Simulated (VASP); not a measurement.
# SnAs (Fm-3m) in VASP: a series of runs

SnAs is run at these levels: LDA; tasks: single point, relaxation of cell and atoms.

Everything below comes from runs of VASP 6.6.1. Logs are shortened: lines on timing, memory, paths and dates and some standing lists are left out, and cuts for length are marked.

**1. The cell of the first run**

Symmetry: Fm-3m, No. 225, cubic system. Conventional cell: a = 5.672 Å, b = 5.672 Å, c = 5.672 Å, α = 90.00°, β = 90.00°, γ = 90.00°. Within 3.7 Å of Sn (site symmetry m-3m) lie 6 As at 2.84 Å. Within 3.7 Å of As (site symmetry m-3m) lie 6 Sn at 2.84 Å.

**2. Single point, LDA**

INCAR reads:

```
PREC = Accurate ; ENCUT = 500
EDIFF = 1E-6 ; ISMEAR = -1
SIGMA = 0.15 ; LREAL = False
LASPH = True ; NELM = 120
ALGO = Normal ; ISIF = 2
LWAVE = False ; LCHARG = False
GGA = CA ; NBANDS = 16
GGA_COMPAT = False
```

KPOINTS reads:

```
regular mesh
0
Gamma
  12 12 12
```

POSCAR reads:

```
SnAs
1.0
    0.0000000000      2.8359207799      2.8359207799
    2.8359207799      0.0000000000      2.8359207799
    2.8359207799      2.8359207799      0.0000000000
Sn As
1 1
Direct
    0.0000000000      0.0000000000      0.0000000000
    0.5000000000      0.5000000000      0.5000000000
```

Potentials or basis: VASP PAW LDA potentials, release 64 (Sn_d, As).

Command:

```bash
cat potpaw_LDA.64/Sn_d/POTCAR potpaw_LDA.64/As/POTCAR > POTCAR
mpirun -np 1 vasp_std > vasp.out
```

OUTCAR:

```text
PREC = Accurate
   ENCUT = 500
   EDIFF = 1E-6
   ISMEAR = -1
   LREAL = False
   LASPH = True
   NELM = 120
   ISIF = 2
   GGA = CA

 ion  position               nearest neighbor table
   1  0.000  0.000  0.000-   2 2.84   2 2.84   2 2.84   2 2.84   2 2.84   2 2.84
   2  0.500  0.500  0.500-   1 2.84   1 2.84   1 2.84   1 2.84   1 2.84   1 2.84

  LATTYP: Found a face centered cubic cell.
 ALAT       =     5.6718415598

  Lattice vectors:

 A1 = (   0.0000000000,   2.8359207799,   2.8359207799)
 A2 = (   2.8359207799,   0.0000000000,   2.8359207799)
 A3 = (   2.8359207799,   2.8359207799,   0.0000000000)

Analysis of symmetry for initial positions (statically):
=====================================================================
 Subroutine PRICEL returns:
 Original cell was already a primitive cell.

 Routine SETGRP: Setting up the symmetry group for a
 face centered cubic supercell.

 Subroutine GETGRP returns: Found 48 space group operations
 (whereof 48 operations were pure point group operations)
 out of a pool of 48 trial point group operations.

The static configuration has the point symmetry O_h .

Analysis of symmetry for dynamics (positions and initial velocities):
=====================================================================
 Subroutine PRICEL returns:
 Original cell was already a primitive cell.

 Routine SETGRP: Setting up the symmetry group for a
 face centered cubic supercell.

 Subroutine GETGRP returns: Found 48 space group operations
 (whereof 48 operations were pure point group operations)
 out of a pool of 48 trial point group operations.

The dynamic configuration has the point symmetry O_h .

 Subroutine INISYM returns: Found 48 space group operations
 (whereof 48 operations are pure point group operations),
 and found     1 'primitive' translations

----------------------------------------------------------------------------------------

                                     Primitive cell

  volume of cell :      45.6155

  direct lattice vectors                    reciprocal lattice vectors
     0.000000000  2.835920780  2.835920780    -0.176309579  0.176309579  0.176309579
     2.835920780  0.000000000  2.835920780     0.176309579 -0.176309579  0.176309579
     2.835920780  2.835920780  0.000000000     0.176309579  0.176309579 -0.176309579

  length of vectors
     4.010597629  4.010597629  4.010597629     0.305377149  0.305377149  0.305377149

  position of ions in fractional coordinates (direct lattice)
     0.000000000  0.000000000  0.000000000
     0.500000000  0.500000000  0.500000000

  ion indices of the primitive-cell ions
   primitive index   ion index
                 1           1
                 2           2

----------------------------------------------------------------------------------------

 KPOINTS: regular mesh

Automatic generation of k-mesh.
 Grid dimensions read from file:
 generate k-points for:   12   12   12

 Generating k-lattice:

  Cartesian coordinates                     Fractional coordinates (reciprocal lattice)
    -0.014692465  0.014692465  0.014692465     0.083333333  0.000000000  0.000000000
     0.014692465 -0.014692465  0.014692465     0.000000000  0.083333333  0.000000000
     0.014692465  0.014692465 -0.014692465     0.000000000  0.000000000  0.083333333

  Length of vectors
     0.025448096  0.025448096  0.025448096

  Shift w.r.t. Gamma in fractional coordinates (k-lattice)
     0.000000000  0.000000000  0.000000000

 Subroutine IBZKPT returns following result:
 ===========================================

 Found     72 irreducible k-points:

 Following reciprocal coordinates:
            Coordinates               Weight
  0.000000  0.000000  0.000000      1.000000
  0.083333  0.000000  0.000000      8.000000
  0.166667  0.000000  0.000000      8.000000
  0.250000  0.000000  0.000000      8.000000
  0.333333  0.000000  0.000000      8.000000
  0.416667  0.000000  0.000000      8.000000
[... 16 lines left out ...]
  0.500000  0.166667  0.000000     24.000000
 -0.416667  0.166667  0.000000     24.000000
 [... further k-points ...]
   k-points           NKPTS =     72   k-points in BZ     NKDIM =     72   number of bands    NBANDS=     16
   number of dos      NEDOS =    301   number of ions     NIONS =      2
   total plane-waves  NPLWV =  27000
   dimension x,y,z NGX =    30 NGY =   30 NGZ =   30
   dimension x,y,z NGXF=    60 NGYF=   60 NGZF=   60
   ions per type =               1   1
   NGX,Y,Z   is equivalent  to a cutoff of  12.44, 12.44, 12.44 a.u.
   NGXF,Y,Z  is equivalent  to a cutoff of  24.87, 24.87, 24.87 a.u.
 SYSTEM =  unknown system
   PREC   = accura    normal or accurate (medium, high low for compatibility)
   ISTART =      0    job   : 0-new  1-cont  2-samecut
   ICHARG =      2    charge: 1-file 2-atom 10-const
   ISPIN  =      1    spin polarized calculation?
   LNONCOLLINEAR =      F non collinear calculations
   LSORBIT =      F    spin-orbit coupling
   LASPH  =      T    aspherical Exc in radial PAW
   ENCUT  =  500.0 eV  36.75 Ry    6.06 a.u.   7.31  7.31  7.31*2*pi/ulx,y,z
   NELM   =    120;   NELMIN=  2; NELMDL= -5     # of ELM steps
   EDIFF  = 0.1E-05   stopping-criterion for ELM
   LREAL  =      F    real-space projection
   EDIFFG = 0.1E-04   stopping-criterion for IOM
   NSW    =      0    number of steps for IOM
   IBRION =     -1    ionic relax: 0-MD 1-quasi-New 2-CG
   NFREE  =      0    steps in history (QN), initial steepest desc. (CG)
   ISIF   =      2    stress and relaxation
   ISYM   =      2    0-nonsym 1-usesym 2-fastsym
   POTIM  = 0.5000    time-step for ionic-motion
   TEBEG  =    0.0;   TEEND  =   0.0 temperature during run
   PSTRESS=    0.0 pullay stress
   NELECT =      19.0000    total number of electrons
   NUPDOWN=      -1.0000    fix difference up-down
   EMIN   =  10.00;   EMAX   =-10.00  energy-range for DOS
   EFERMI =   0.00;   METHOD = LEGACY
   ISMEAR =    -1;   SIGMA  =   0.15  broadening in eV -4-tet -1-fermi 0-gaus
   EFERMI_NEDOS =   21; number of points for ismear=-14 and -15
   IALGO  =     38    algorithm
   IMIX   =      4    mixing-type and parameters
     AMIX     =   0.40;   BMIX     =  1.00
     AMIX_MAG =   1.60;   BMIX_MAG =  1.00
  volume/ion in A,a.u.               =      22.81       153.91
  Fermi-wavevector in a.u.,A,eV,Ry     =   1.222612  2.310401 20.337713  1.494780
  Thomas-Fermi vector in A             =   2.357752
   LORBIT       =      0    0 simple, 1 ext, 2 COOP (PROOUT), +10 PAW based schemes
   GGA     = CA    functional components
   LHFCALC =     F    Hartree Fock is set to
   AEXX    =    0.0000 exact exchange contribution
   IVDW    =     0    specifies the selected vdW correction
   LEPSILON=     F    determine dielectric tensor
   LRPA    =     F    only Hartree local field effects (RPA)
 non-spin polarized calculation
  energy-cutoff  :      500.00
  volume of cell :       45.62
 maximum number of plane-waves:      1185
 NGX is ok and might be reduce to    30

 number of electron      19.0000000 magnetization

 Free energy of the ion-electron system (eV)
  ---------------------------------------------------
  ext. energy  EPLUGINS =         0.00000000
  ---------------------------------------------------
  free energy    TOTEN  =       -10.09013073 eV

  energy without entropy =      -10.04433696  energy(sigma->0) =      -10.06723385

 E-fermi :   7.2433     XC(G=0): -10.6607

 val. band max:        7.2409070897   @ k =  -0.4167   0.2500   0.0833
 cond. band min:       7.3710969473   @ k =   0.2500   0.1667   0.0000
 fundamental gap:      0.1301898577
 Fermi energy:         7.2433442485

 k-point     1 :       0.0000    0.0000    0.0000
  band No.  band energies     occupation
      1     -14.2442      2.00000
      2     -14.2442      2.00000
      3     -14.2294      2.00000
      4     -14.2294      2.00000
      5     -14.2294      2.00000
      6      -6.1654      2.00000
[... 8 lines left out ...]
     15      13.3222      0.00000
     16      13.3222      0.00000

 k-point     2 :       0.0833    0.0000    0.0000
  band No.  band energies     occupation
      1     -14.2450      2.00000
      2     -14.2450      2.00000
      3     -14.2292      2.00000
      4     -14.2281      2.00000
      5     -14.2281      2.00000
      6      -6.0797      2.00000
[... 8 lines left out ...]
     15      13.5409      0.00000
     16      13.5409      0.00000

 k-point     3 :       0.1667    0.0000    0.0000
  band No.  band energies     occupation
      1     -14.2476      2.00000
      2     -14.2476      2.00000
      3     -14.2285      2.00000
      4     -14.2239      2.00000
      5     -14.2239      2.00000
      6      -5.8255      2.00000
[... 8 lines left out ...]
     15      14.0705      0.00000
     16      14.0705      0.00000

 k-point     4 :       0.2500    0.0000    0.0000
  band No.  band energies     occupation
      1     -14.2518      2.00000
      2     -14.2518      2.00000
      3     -14.2277      2.00000
      4     -14.2176      2.00000
      5     -14.2176      2.00000
      6      -5.4134      2.00000
[... 8 lines left out ...]
     15      14.8941      0.00000
     16      14.8941      0.00000

 k-point     5 :       0.3333    0.0000    0.0000
  band No.  band energies     occupation
      1     -14.2562      2.00000
      2     -14.2562      2.00000
      3     -14.2269      2.00000
      4     -14.2110      2.00000
      5     -14.2110      2.00000
      6      -4.8734      2.00000
[... 8 lines left out ...]
     15      15.9821      0.00000
     16      15.9821      0.00000

 k-point     6 :       0.4167    0.0000    0.0000
  band No.  band energies     occupation
      1     -14.2595      2.00000
      2     -14.2595      2.00000
      3     -14.2264      2.00000
      4     -14.2062      2.00000
      5     -14.2062      2.00000
      6      -4.2986      2.00000
[... 8 lines left out ...]
     15      17.2766      0.00000
     16      17.2766      0.00000

 k-point     7 :       0.5000    0.0000    0.0000
  band No.  band energies     occupation
      1     -14.2607      2.00000
      2     -14.2607      2.00000
      3     -14.2262      2.00000
      4     -14.2044      2.00000
      5     -14.2044      2.00000
      6      -3.9942      2.00000
[... 8 lines left out ...]
     15      18.3172      0.00000
     16      18.3172      0.00000

 k-point     8 :       0.0833    0.0833    0.0000
  band No.  band energies     occupation
      1     -14.2472      2.00000
      2     -14.2432      2.00000
      3     -14.2305      2.00000
      4     -14.2271      2.00000
      5     -14.2271      2.00000
      6      -6.0510      2.00000
[... 8 lines left out ...]
     15      14.0032      0.00000
     16      14.0032      0.00000

 k-point     9 :       0.1667    0.0833    0.0000
  band No.  band energies     occupation
      1     -14.2507      2.00000
      2     -14.2435      2.00000
      3     -14.2307      2.00000
      4     -14.2240      2.00000
      5     -14.2232      2.00000
      6      -5.8527      2.00000
[... 8 lines left out ...]
     15      14.4322      0.00000
     16      14.5790      0.00000
[... 172 lines left out ...]
 k-point    19 :       0.1667    0.1667    0.0000
  band No.  band energies     occupation
      1     -14.2560      2.00000
      2     -14.2403      2.00000
      3     -14.2332      2.00000
      4     -14.2205      2.00000
      5     -14.2205      2.00000
      6      -5.7109      2.00000
[... 8 lines left out ...]
     15      15.3877      0.00000
     16      15.3877      0.00000

 k-point    20 :       0.2500    0.1667    0.0000
  band No.  band energies     occupation
      1     -14.2617      2.00000
      2     -14.2403      2.00000
      3     -14.2338      2.00000
      4     -14.2163      2.00000
      5     -14.2151      2.00000
      6      -5.4063      2.00000
[... 8 lines left out ...]
     15      16.0178      0.00000
     16      16.1331      0.00000

 k-point    21 :       0.3333    0.1667    0.0000
  band No.  band energies     occupation
      1     -14.2665      2.00000
      2     -14.2433      2.00000
      3     -14.2321      2.00000
      4     -14.2125      2.00000
      5     -14.2087      2.00000
      6      -4.9568      2.00000
[... 8 lines left out ...]
     15      16.7508      0.00000
     16      17.0963      0.00000

 k-point    22 :       0.4167    0.1667    0.0000
  band No.  band energies     occupation
      1     -14.2694      2.00000
      2     -14.2476      2.00000
      3     -14.2287      2.00000
      4     -14.2100      2.00000
      5     -14.2039      2.00000
      6      -4.4097      2.00000
[... 8 lines left out ...]
     15      17.8145      0.00000
     16      18.2817      0.00000

 k-point    23 :       0.5000    0.1667    0.0000
  band No.  band energies     occupation
      1     -14.2695      2.00000
      2     -14.2518      2.00000
      3     -14.2247      2.00000
      4     -14.2089      2.00000
      5     -14.2022      2.00000
      6      -3.9083      2.00000
[... 8 lines left out ...]
     15      18.0183      0.00000
     16      18.4916      0.00000

 k-point    24 :      -0.4167    0.1667    0.0000
  band No.  band energies     occupation
      1     -14.2668      2.00000
      2     -14.2549      2.00000
      3     -14.2222      2.00000
      4     -14.2088      2.00000
      5     -14.2040      2.00000
      6      -3.8091      2.00000
[... 8 lines left out ...]
     15      16.7599      0.00000
     16      17.0718      0.00000

 [... further k-points ...]

------------------------ aborting loop because EDIFF is reached ----------------------------------------

  FORCE on cell =-STRESS in cart. coord.  units (eV):
  Direction    XX          YY          ZZ          XY          YZ          ZX
  --------------------------------------------------------------------------------------
  -------------------------------------------------------------------------------------
  Total        0.0475572      0.0475572      0.0475572     -0.0000000     -0.0000000     -0.0000000
  in kB        1.6703789      1.6703789      1.6703789     -0.0000000     -0.0000000     -0.0000000
  external PRESSURE =       1.6703789 kB  Pullay stress =       0.0000000 kB

 VOLUME and BASIS-vectors are now :
 -----------------------------------------------------------------------------
  energy-cutoff  :      500.00
  volume of cell :       45.62
      direct lattice vectors                 reciprocal lattice vectors
     0.000000000  2.835920780  2.835920780    -0.176309579  0.176309579  0.176309579
     2.835920780  0.000000000  2.835920780     0.176309579 -0.176309579  0.176309579
     2.835920780  2.835920780  0.000000000     0.176309579  0.176309579 -0.176309579

 POSITION                                       TOTAL-FORCE (eV/Angst)
 -----------------------------------------------------------------------------------
      0.00000      0.00000      0.00000         0.000000     -0.000000      0.000000
      2.83592      2.83592      2.83592        -0.000000      0.000000     -0.000000
 -----------------------------------------------------------------------------------
    total drift:                               -0.000000      0.000000      0.000000

  FREE ENERGIE OF THE ION-ELECTRON SYSTEM (eV)
  ---------------------------------------------------
  free  energy   TOTEN  =       -10.0901307348 eV

  energy  without entropy=      -10.0443369559  energy(sigma->0) =      -10.06723385
```

Run time: 79 s. Hardware: 1 thread of Intel Xeon (Emerald Rapids), shared host; peak memory 0.18 GiB.

Results:

```
Free energy            : -10.0901 eV
Pressure               : 0.2 GPa
Band gap on the k mesh : zero (an odd number of electrons rules out a gap without spin polarisation)
```

Levels at points of the mesh, in eV from the Fermi level:
| k point | band 7 | band 8 | band 9 | band 10 | band 11 | band 12 | band 13 | band 14 |
| --- | --- | --- | --- | --- | --- | --- | --- | --- |
| (0.00, 0.00, 0.00) | -2.60 | -1.13 | -1.13 | -1.13 | 5.52 | 5.52 | 5.52 | 6.08 |
| (0.50, 0.00, 0.00) | -8.67 | -0.62 | -0.62 | 0.85 | 1.33 | 1.33 | 2.47 | 9.95 |
| (0.50, 0.50, 0.00) | -5.99 | -5.61 | -3.40 | -3.40 | 2.70 | 7.64 | 7.64 | 9.20 |

Caveat: spin-orbit coupling is left out, which moves the levels of the heavy elements; an odd number of electrons without spin polarisation forces a metal; a magnetic or distorted state may lie lower.

**3. Relaxation of cell and atoms, LDA**

This run uses another cell than the first one, of 22.92 Å³/atom.

INCAR reads:

```
PREC = Accurate
ENCUT = 500
EDIFF = 1E-7
ISMEAR = 0
SIGMA = 0.1
LREAL = F
LASPH = T
NELM = 120
ALGO = Normal
ISIF = 3
LWAVE = F
LCHARG = F
IBRION = 2
NSW = 100
EDIFFG = -0.005
GGA_COMPAT = F
NELMIN = 4
```

KPOINTS reads:

```
Automatic mesh
0
Gamma
  12 12 12
```

POSCAR reads:

```
SnAs
1.0
    0.0000000000      2.8405000000      2.8405000000
    2.8405000000      0.0000000000      2.8405000000
    2.8405000000      2.8405000000      0.0000000000
Sn As
1 1
Direct
    0.0000000000      0.0000000000      0.0000000000
    0.5000000000      0.5000000000      0.5000000000
```

Potentials or basis: VASP PAW LDA potentials, release 64 (Sn_d, As).

Command:

```bash
cat potpaw_LDA.64/Sn_d/POTCAR potpaw_LDA.64/As/POTCAR > POTCAR
mpirun -np 1 vasp_std > vasp.out
```

Run time: 74 s. Hardware: 1 thread of Intel Xeon 8481C, shared host; peak memory 0.19 GiB.

Results (log left out):

| Quantity | Value |
| --- | --- |
| Free energy | -10.0722 eV |
| Relaxed volume | 22.83 Å³/atom |
| Relaxed cell | a = 4.012 Å, b = 4.012 Å, c = 4.012 Å, α = 60.00°, β = 60.00°, γ = 60.00° |
| Space group after relaxing (to 0.1 Å) | Fm-3m (No. 225) |
| Energy gained by relaxing | 0.1 meV/atom |
| Ionic steps | 3 |
| Pressure after relaxing | 0.0 GPa |
| Band gap on the k mesh | zero (an odd number of electrons rules out a gap without spin polarisation) |

The path:
| step | energy change (eV) | largest force (eV/Å) | pressure (GPa) | volume (Å³) |
| --- | --- | --- | --- | --- |
| 1 | 0.0000 | 0.0000 | -0.33 | 45.84 |
| 2 | -0.0001 | 0.0000 | 0.21 | 45.52 |
| 3 | -0.0002 | 0.0000 | 0.00 | 45.66 |

Final structure:
```cif
data_structure
_symmetry_space_group_name_H-M 'P 1'
_symmetry_Int_Tables_number 1
_cell_length_a 4.0118
_cell_length_b 4.0118
_cell_length_c 4.0118
_cell_angle_alpha 60.000
_cell_angle_beta 60.000
_cell_angle_gamma 60.000
_cell_volume 45.66
loop_
_atom_site_label
_atom_site_type_symbol
_atom_site_fract_x
_atom_site_fract_y
_atom_site_fract_z
_atom_site_occupancy
Sn1 Sn 0.00000 0.00000 0.00000 1
As1 As 0.50000 0.50000 0.50000 1
```

Levels at points of the mesh, in eV from the Fermi level:
| k point | band 7 | band 8 | band 9 | band 10 | band 11 | band 12 | band 13 |
| --- | --- | --- | --- | --- | --- | --- | --- |
| (0.00, 0.00, 0.00) | -2.64 | -1.17 | -1.17 | -1.17 | 5.48 | 5.48 | 5.48 |
| (0.50, 0.00, 0.00) | -8.71 | -0.66 | -0.66 | 0.82 | 1.29 | 1.29 | 2.43 |
| (0.50, 0.50, 0.00) | -6.02 | -5.65 | -3.43 | -3.43 | 2.66 | 7.60 | 7.60 |

Caveat: spin-orbit coupling is left out, which moves the levels of the heavy elements; an odd number of electrons without spin polarisation forces a metal; a magnetic or distorted state may lie lower. Zero-point motion and thermal expansion aren't in these numbers.

The gap in the log of VASP goes by the Fermi energy; the results here count the filled bands.